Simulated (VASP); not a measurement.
# SiO2 (P1) in VASP: notebook

SiO2 is run at these levels: PBE; tasks: single point.

All numbers are computed with VASP 6.6.1; they aren't measurements. Logs are shortened: lines on timing, memory, paths and dates and some standing lists are left out, and cuts for length are marked.

### Step 1. The cell of the first run

The typed cell holds 9 atoms: a = 5.105 Å, b = 5.105 Å, c = 5.585 Å, α = 90.00°, β = 90.00°, γ = 120.00°.

### Step 2. Single point, PBE (all Si atoms moved +0.438 Å, as atom 1 along Cartesian [1 -1 0])

INCAR

```
SYSTEM = SiO2
PREC = Accurate ; ENCUT = 600
EDIFF = 1E-6 ; ISMEAR = 0
SIGMA = 0.05 ; LREAL = .FALSE.
LASPH = .TRUE. ; NELM = 120
ALGO = Normal ; ISIF = 2
LWAVE = .FALSE. ; LCHARG = .FALSE.
GGA = PE ; NBANDS = 34
GGA_COMPAT = .FALSE.
```

KPOINTS

```
Automatic mesh
0
G
  6 6 4
  0 0 0
```

POSCAR

```
SiO2
1.0
    5.1048960568      0.0000000000      0.0000000000
   -2.5524480284      4.4209696688      0.0000000000
    0.0000000000      0.0000000000      5.5846859316
Si O
3 6
Direct
    0.5256127820     -0.0699754217      0.0000000000
    0.5256127820      0.4300245783      0.3333333333
    0.0256127820      0.4300245783      0.6666666667
    0.4159266473      0.2079633236      0.1666666667
    0.2079633236      0.4159266473      0.5000000000
    0.7920366764      0.2079633236      0.8333333333
    0.5840733527      0.7920366764      0.1666666667
    0.7920366764      0.5840733527      0.5000000000
    0.2079633236      0.7920366764      0.8333333333
```

Potentials or basis: VASP PAW PBE potentials, release 64 (Si, O).

Launch:

```bash
> cat potpaw_PBE.64/Si/POTCAR potpaw_PBE.64/O/POTCAR > POTCAR
> mpirun -np 1 vasp_std > vasp.out
```

OUTCAR:

```text
SYSTEM = SiO2
   PREC = Accurate
   ENCUT = 600
   EDIFF = 1E-6
   ISMEAR = 0
   LREAL = .FALSE.
   LASPH = .TRUE.
   NELM = 120
   ISIF = 2
   GGA = PE

 ion  position               nearest neighbor table
   1  0.526  0.930  0.000-   7 1.29   6 1.67   9 1.69   4 2.00
   2  0.526  0.430  0.333-   4 1.35   8 1.50   5 1.84   7 1.95
   3  0.026  0.430  0.667-   5 1.34   6 1.49   9 1.85   8 1.96
   4  0.416  0.208  0.167-   2 1.35   1 2.00
   5  0.208  0.416  0.500-   3 1.34   2 1.84
   6  0.792  0.208  0.833-   3 1.49   1 1.67
   7  0.584  0.792  0.167-   1 1.29   2 1.95
   8  0.792  0.584  0.500-   2 1.50   3 1.96
   9  0.208  0.792  0.833-   1 1.69   3 1.85

  LATTYP: Found a hexagonal cell.
 ALAT       =     5.1048960568
 C/A-ratio  =     1.0939862182

  Lattice vectors:

 A1 = (   5.1048960568,   0.0000000000,   0.0000000000)
 A2 = (  -2.5524480284,   4.4209696688,   0.0000000000)
 A3 = (   0.0000000000,   0.0000000000,   5.5846859316)

Analysis of symmetry for initial positions (statically):
=====================================================================
 Subroutine PRICEL returns:
 Original cell was already a primitive cell.

 Routine SETGRP: Setting up the symmetry group for a
 hexagonal supercell.

 Subroutine GETGRP returns: Found  1 space group operations
 (whereof  1 operations were pure point group operations)
 out of a pool of 24 trial point group operations.

The static configuration has the point symmetry C_1 .

Analysis of symmetry for dynamics (positions and initial velocities):
=====================================================================
 Subroutine PRICEL returns:
 Original cell was already a primitive cell.

 Routine SETGRP: Setting up the symmetry group for a
 hexagonal supercell.

 Subroutine GETGRP returns: Found  1 space group operations
 (whereof  1 operations were pure point group operations)
 out of a pool of 24 trial point group operations.

The dynamic configuration has the point symmetry C_1 .

 Subroutine INISYM returns: Found  1 space group operations
 (whereof  1 operations are pure point group operations),
 and found     1 'primitive' translations

----------------------------------------------------------------------------------------

                                     Primitive cell

  volume of cell :     126.0385

  direct lattice vectors                    reciprocal lattice vectors
     5.104896057  0.000000000  0.000000000     0.195890374  0.113097360  0.000000000
    -2.552448028  4.420969669  0.000000000     0.000000000  0.226194721  0.000000000
     0.000000000  0.000000000  5.584685932     0.000000000  0.000000000  0.179061099

  length of vectors
     5.104896057  5.104896057  5.584685932     0.226194721  0.226194721  0.179061099

  position of ions in fractional coordinates (direct lattice)
     0.525612782  0.930024578  0.000000000
     0.525612782  0.430024578  0.333333333
     0.025612782  0.430024578  0.666666667
     0.415926647  0.207963324  0.166666667
     0.207963324  0.415926647  0.500000000
     0.792036676  0.207963324  0.833333333
     0.584073353  0.792036676  0.166666667
     0.792036676  0.584073353  0.500000000
     0.207963324  0.792036676  0.833333333

  ion indices of the primitive-cell ions
   primitive index   ion index
                 1           1
                 2           2
                 3           3
                 4           4
                 5           5
                 6           6
                 7           7
                 8           8
                 9           9

----------------------------------------------------------------------------------------

 KPOINTS: Automatic mesh

Automatic generation of k-mesh.
 Grid dimensions read from file:
 generate k-points for:    6    6    4

 Generating k-lattice:

  Cartesian coordinates                     Fractional coordinates (reciprocal lattice)
     0.032648396  0.018849560  0.000000000     0.166666667 -0.000000000  0.000000000
     0.000000000  0.037699120  0.000000000     0.000000000  0.166666667  0.000000000
     0.000000000  0.000000000  0.044765275     0.000000000  0.000000000  0.250000000

  Length of vectors
     0.037699120  0.037699120  0.044765275

  Shift w.r.t. Gamma in fractional coordinates (k-lattice)
     0.000000000  0.000000000  0.000000000

 Subroutine IBZKPT returns following result:
 ===========================================

 Found     76 irreducible k-points:

 Following reciprocal coordinates:
            Coordinates               Weight
  0.000000  0.000000  0.000000      1.000000
  0.166667 -0.000000  0.000000      2.000000
  0.000000  0.166667  0.000000      2.000000
 -0.166667  0.166667  0.000000      2.000000
  0.333333  0.000000  0.000000      2.000000
  0.000000  0.333333  0.000000      2.000000
[... 16 lines left out ...]
  0.000000  0.166667  0.250000      2.000000
 -0.166667  0.166667  0.250000      2.000000
 [... further k-points ...]
   k-points           NKPTS =     76   k-points in BZ     NKDIM =     76   number of bands    NBANDS=     34
   number of dos      NEDOS =    301   number of ions     NIONS =      9
   total plane-waves  NPLWV =  84672
   dimension x,y,z NGX =    42 NGY =   42 NGZ =   48
   dimension x,y,z NGXF=    84 NGYF=   84 NGZF=   96
   ions per type =               3   6
   NGX,Y,Z   is equivalent  to a cutoff of  13.68, 13.68, 14.29 a.u.
   NGXF,Y,Z  is equivalent  to a cutoff of  27.36, 27.36, 28.58 a.u.
 SYSTEM =  SiO2
   PREC   = accura    normal or accurate (medium, high low for compatibility)
   ISTART =      0    job   : 0-new  1-cont  2-samecut
   ICHARG =      2    charge: 1-file 2-atom 10-const
   ISPIN  =      1    spin polarized calculation?
   LNONCOLLINEAR =      F non collinear calculations
   LSORBIT =      F    spin-orbit coupling
   LASPH  =      T    aspherical Exc in radial PAW
   ENCUT  =  600.0 eV  44.10 Ry    6.64 a.u.  10.20 10.20 11.15*2*pi/ulx,y,z
   NELM   =    120;   NELMIN=  2; NELMDL= -5     # of ELM steps
   EDIFF  = 0.1E-05   stopping-criterion for ELM
   LREAL  =      F    real-space projection
   EDIFFG = 0.1E-04   stopping-criterion for IOM
   NSW    =      0    number of steps for IOM
   IBRION =     -1    ionic relax: 0-MD 1-quasi-New 2-CG
   NFREE  =      0    steps in history (QN), initial steepest desc. (CG)
   ISIF   =      2    stress and relaxation
   ISYM   =      2    0-nonsym 1-usesym 2-fastsym
   POTIM  = 0.5000    time-step for ionic-motion
   TEBEG  =    0.0;   TEEND  =   0.0 temperature during run
   PSTRESS=    0.0 pullay stress
   NELECT =      48.0000    total number of electrons
   NUPDOWN=      -1.0000    fix difference up-down
   EMIN   =  10.00;   EMAX   =-10.00  energy-range for DOS
   EFERMI =   0.00;   METHOD = LEGACY
   ISMEAR =     0;   SIGMA  =   0.05  broadening in eV -4-tet -1-fermi 0-gaus
   EFERMI_NEDOS =   21; number of points for ismear=-14 and -15
   IALGO  =     38    algorithm
   IMIX   =      4    mixing-type and parameters
     AMIX     =   0.40;   BMIX     =  1.00
     AMIX_MAG =   1.60;   BMIX_MAG =  1.00
  volume/ion in A,a.u.               =      14.00        94.51
  Fermi-wavevector in a.u.,A,eV,Ry     =   1.186645  2.242434 19.158725  1.408127
  Thomas-Fermi vector in A             =   2.322813
   LORBIT       =      0    0 simple, 1 ext, 2 COOP (PROOUT), +10 PAW based schemes
   GGA     = PE    functional components
   LHFCALC =     F    Hartree Fock is set to
   AEXX    =    0.0000 exact exchange contribution
   IVDW    =     0    specifies the selected vdW correction
   LEPSILON=     F    determine dielectric tensor
   LRPA    =     F    only Hartree local field effects (RPA)
 non-spin polarized calculation
 Gauss-broadening in eV      SIGMA  =   0.05
  energy-cutoff  :      600.00
  volume of cell :      126.04
 maximum number of plane-waves:      4234
 NGX is ok and might be reduce to    42
   NGX = 21   NGY = 21   NGZ = 23

 number of electron      48.0000014 magnetization

 Free energy of the ion-electron system (eV)
  ---------------------------------------------------
  ext. energy  EPLUGINS =         0.00000000
  ---------------------------------------------------
  free energy    TOTEN  =       -60.75559103 eV

  energy without entropy =      -60.75559103  energy(sigma->0) =      -60.75559103

 E-fermi :   0.8964     XC(G=0):  -8.6142

 val. band max:        0.6815948368   @ k =   0.5000   0.5000   0.0000
 cond. band min:       5.1617692266   @ k =   0.0000   0.0000   0.0000
 fundamental gap:      4.4801743898
 Fermi energy:         0.8963739577

 k-point     1 :       0.0000    0.0000    0.0000
  band No.  band energies     occupation
      1     -19.3445      2.00000
      2     -18.4609      2.00000
      3     -18.0593      2.00000
      4     -17.6693      2.00000
      5     -16.6027      2.00000
      6     -15.8169      2.00000
[... 26 lines left out ...]
     33      12.0903      0.00000
     34      12.5297      0.00000

 k-point     2 :       0.1667   -0.0000    0.0000
  band No.  band energies     occupation
      1     -19.2910      2.00000
      2     -18.5349      2.00000
      3     -18.0139      2.00000
      4     -17.6743      2.00000
      5     -16.6395      2.00000
      6     -15.8325      2.00000
[... 26 lines left out ...]
     33      11.9636      0.00000
     34      12.5179      0.00000

 k-point     3 :       0.0000    0.1667    0.0000
  band No.  band energies     occupation
      1     -19.2902      2.00000
      2     -18.5108      2.00000
      3     -18.0356      2.00000
      4     -17.7053      2.00000
      5     -16.6041      2.00000
      6     -15.8367      2.00000
[... 26 lines left out ...]
     33      11.8850      0.00000
     34      12.4764      0.00000
[... 704 lines left out ...]
 k-point    23 :       0.0000    0.1667    0.2500
  band No.  band energies     occupation
      1     -19.2452      2.00000
      2     -18.5806      2.00000
      3     -18.0580      2.00000
      4     -17.6702      2.00000
      5     -16.6109      2.00000
      6     -15.8069      2.00000
[... 26 lines left out ...]
     33      11.8342      0.00000
     34      12.4235      0.00000

 k-point    24 :      -0.1667    0.1667    0.2500
  band No.  band energies     occupation
      1     -19.1974      2.00000
      2     -18.6998      2.00000
      3     -17.9768      2.00000
      4     -17.6732      2.00000
      5     -16.6202      2.00000
      6     -15.7997      2.00000
[... 26 lines left out ...]
     33      12.1145      0.00000
     34      12.3469      0.00000

 [... further k-points ...]

------------------------ aborting loop because EDIFF is reached ----------------------------------------

  FORCE on cell =-STRESS in cart. coord.  units (eV):
  Direction    XX          YY          ZZ          XY          YZ          ZX
  --------------------------------------------------------------------------------------
  -------------------------------------------------------------------------------------
  Total       15.7442073     15.1610403     38.7870990     -2.5138386     -0.9685767      0.5914470
  in kB      200.1373702    192.7242614    493.0542280    -31.9554385    -12.3123624      7.5183623
  external PRESSURE =     295.3052865 kB  Pullay stress =       0.0000000 kB

 VOLUME and BASIS-vectors are now :
 -----------------------------------------------------------------------------
  energy-cutoff  :      600.00
  volume of cell :      126.04
      direct lattice vectors                 reciprocal lattice vectors
     5.104896057  0.000000000  0.000000000     0.195890374  0.113097360  0.000000000
    -2.552448028  4.420969669  0.000000000     0.000000000  0.226194721  0.000000000
     0.000000000  0.000000000  5.584685932     0.000000000  0.000000000  0.179061099

 POSITION                                       TOTAL-FORCE (eV/Angst)
 -----------------------------------------------------------------------------------
      0.30936      4.11161      0.00000       -16.472703     13.757928    -18.660134
      1.58558      1.90113      1.86156        -5.748833     12.830639      8.993979
     -0.96686      1.90113      3.72312       -13.508123      8.929504      9.235605
      1.59245      0.91940      0.93078         2.152528    -13.081026    -11.692837
     -0.00000      1.83880      2.79234        14.553389     -1.717948    -12.681455
      3.51245      0.91940      4.65390        -1.320071     -4.594275      3.462774
      0.96000      3.50157      0.93078        13.586483    -13.787402     18.418499
      2.55245      2.58217      2.79234         4.584709     -0.079479      3.227794
     -0.96000      3.50157      4.65390         2.172621     -2.257941     -0.304225
 -----------------------------------------------------------------------------------
    total drift:                                0.000171     -0.000319      0.000191

  FREE ENERGIE OF THE ION-ELECTRON SYSTEM (eV)
  ---------------------------------------------------
  free  energy   TOTEN  =       -60.7555910329 eV

  energy  without entropy=      -60.7555910329  energy(sigma->0) =      -60.75559103
```

Run time: 7.8 min. Hardware: 1 thread of Oxide Virtual Turin-like, shared host; peak memory 0.42 GiB.

Results:

```yaml
Free_energy: -60.7556 eV
Pressure: 29.5 GPa
Largest_force: 28.440 eV/Å
Band_gap_on_the_k_mesh: 4.48 eV (least direct gap 4.59 eV)
```

Forces on the atoms (eV/Å):
```
Si  -16.473  13.758 -18.660
Si   -5.749  12.831   8.994
Si  -13.508   8.930   9.236
O     2.153 -13.081 -11.693
O    14.553  -1.718 -12.681
O    -1.320  -4.594   3.463
O    13.586 -13.787  18.418
O     4.585  -0.079   3.228
O     2.173  -2.258  -0.304
```

Levels at points of the mesh, in eV from the valence-band top:
```
           k point  band 21  band 22  band 23  band 24  band 25  band 26  band 27  band 28
(0.00, 0.00, 0.00)    -1.25    -1.05    -0.76    -0.11     4.48     7.42     8.01     8.25
(0.50, 0.00, 0.00)    -1.45    -0.98    -0.67    -0.45     6.34     7.10     7.86     8.46
(0.00, 0.50, 0.00)    -1.38    -0.95    -0.51    -0.43     6.36     7.01     8.21     8.69
(0.50, 0.50, 0.00)    -1.35    -1.18    -0.74     0.00     6.39     7.15     8.45     8.67
(0.00, 0.00, 0.50)    -1.59    -0.91    -0.57    -0.01     5.92     6.35     7.67     8.36
(0.50, 0.00, 0.50)    -1.28    -1.06    -0.91    -0.45     6.92     7.15     7.59     8.29
(0.00, 0.50, 0.50)    -1.45    -0.91    -0.70    -0.42     6.87     7.06     7.83     8.72
(0.50, 0.50, 0.50)    -1.56    -1.04    -0.90    -0.06     6.75     7.41     8.04     8.42
```

Caveat: the cell differs from its parent crystal (all Si atoms moved +0.438 Å, as atom 1 along Cartesian [1 -1 0]); the stress differs along the axes, from 19 to 49 GPa; forces of over 1 eV/Å act on the atoms, so gaps and moduli don't describe the material at rest.

### Step 3. Single point, PBE (all Si atoms moved +0.312 Å, as atom 1 along Cartesian [1 -1 0])

INCAR

```
SYSTEM = SiO2
PREC = Accurate ; ENCUT = 600
EDIFF = 1E-6 ; ISMEAR = 0
SIGMA = 0.05 ; LREAL = .False.
LASPH = .True. ; NELM = 120
ALGO = Normal ; ISIF = 2
LWAVE = .False. ; LCHARG = .False.
GGA = PE ; NBANDS = 34
GGA_COMPAT = .False.
```

KPOINTS

```
Automatic mesh
0
Gamma
  6 6 4
  0 0 0
```

POSCAR: that of step 2 with these lines changed.

```diff
@@ -8,5 +8,5 @@
 Direct
-    0.5256127820     -0.0699754217      0.0000000000
-    0.5256127820      0.4300245783      0.3333333333
-    0.0256127820      0.4300245783      0.6666666667
+    0.5182948443     -0.0499824441      0.0000000000
+    0.5182948443      0.4500175559      0.3333333333
+    0.0182948443      0.4500175559      0.6666666667
     0.4159266473      0.2079633236      0.1666666667
```

Potentials or basis: VASP PAW PBE potentials, release 64 (Si, O).

Launch:

```bash
> cat potpaw_PBE.64/Si/POTCAR potpaw_PBE.64/O/POTCAR > POTCAR
> mpirun -np 1 vasp_std > vasp.out
```

OUTCAR:

```text
SYSTEM = SiO2
   PREC = Accurate
   ENCUT = 600
   EDIFF = 1E-6
   ISMEAR = 0
   LREAL = .False.
   LASPH = .True.
   NELM = 120
   ISIF = 2
   GGA = PE

 ion  position               nearest neighbor table
   1  0.518  0.950  0.000-   7 1.38   6 1.65   9 1.66   4 1.89
   2  0.518  0.450  0.333-   4 1.42   8 1.53   5 1.77   7 1.86
   3  0.018  0.450  0.667-   5 1.42   6 1.52   9 1.78   8 1.86
   4  0.416  0.208  0.167-   2 1.42   1 1.89
   5  0.208  0.416  0.500-   3 1.42   2 1.77
   6  0.792  0.208  0.833-   3 1.52   1 1.65
   7  0.584  0.792  0.167-   1 1.38   2 1.86
   8  0.792  0.584  0.500-   2 1.53   3 1.86
[... 1105 lines left out ...]
  in kB      111.8869473    109.8243984    243.0120434    -26.0159836     -3.7943474      0.3233069
  external PRESSURE =     154.9077964 kB  Pullay stress =       0.0000000 kB

 VOLUME and BASIS-vectors are now :
 -----------------------------------------------------------------------------
  energy-cutoff  :      600.00
  volume of cell :      126.04
      direct lattice vectors                 reciprocal lattice vectors
     5.104896057  0.000000000  0.000000000     0.195890374  0.113097360  0.000000000
    -2.552448028  4.420969669  0.000000000     0.000000000  0.226194721  0.000000000
     0.000000000  0.000000000  5.584685932     0.000000000  0.000000000  0.179061099

 POSITION                                       TOTAL-FORCE (eV/Angst)
 -----------------------------------------------------------------------------------
      0.22097      4.20000      0.00000       -10.253709      8.370926     -8.890846
      1.49719      1.98951      1.86156        -5.137835      8.272387      4.386655
     -1.05525      1.98951      3.72312        -8.806800      7.512413      4.445816
      1.59245      0.91940      0.93078         2.509896     -8.433937     -6.990307
     -0.00000      1.83880      2.79234         9.153242     -1.515903     -7.316952
      3.51245      0.91940      4.65390        -0.727376     -3.295031      2.374811
      0.96000      3.50157      0.93078         7.978075     -8.682157      9.777315
      2.55245      2.58217      2.79234         4.017087     -0.327070      2.753308
     -0.96000      3.50157      4.65390         1.267419     -1.901628     -0.539799
 -----------------------------------------------------------------------------------
    total drift:                                0.000386     -0.000312      0.000071

  FREE ENERGIE OF THE ION-ELECTRON SYSTEM (eV)
  ---------------------------------------------------
  free  energy   TOTEN  =       -66.0315952838 eV

  energy  without entropy=      -66.0315952838  energy(sigma->0) =      -66.03159528
```

Wall time 7.9 min (1 thread of Oxide Virtual Turin-like, shared host); peak memory 0.42 GiB.

What came out:

```
Free energy            : -66.0316 eV
Pressure               : 15.5 GPa
Largest force          : 15.945 eV/Å
Band gap on the k mesh : 5.01 eV (least direct gap 5.17 eV)
```

Forces in eV/Å, atoms in the order of the input:
```
Si  -10.254   8.371  -8.891
Si   -5.138   8.272   4.387
Si   -8.807   7.512   4.446
O     2.510  -8.434  -6.990
O     9.153  -1.516  -7.317
O    -0.727  -3.295   2.375
O     7.978  -8.682   9.777
O     4.017  -0.327   2.753
O     1.267  -1.902  -0.540
```

Caveat: the cell differs from its parent crystal (all Si atoms moved +0.312 Å, as atom 1 along Cartesian [1 -1 0]); the stress differs along the axes, from 11 to 24 GPa; forces of over 1 eV/Å act on the atoms, so gaps and moduli don't describe the material at rest. A k mesh can miss the band edges.
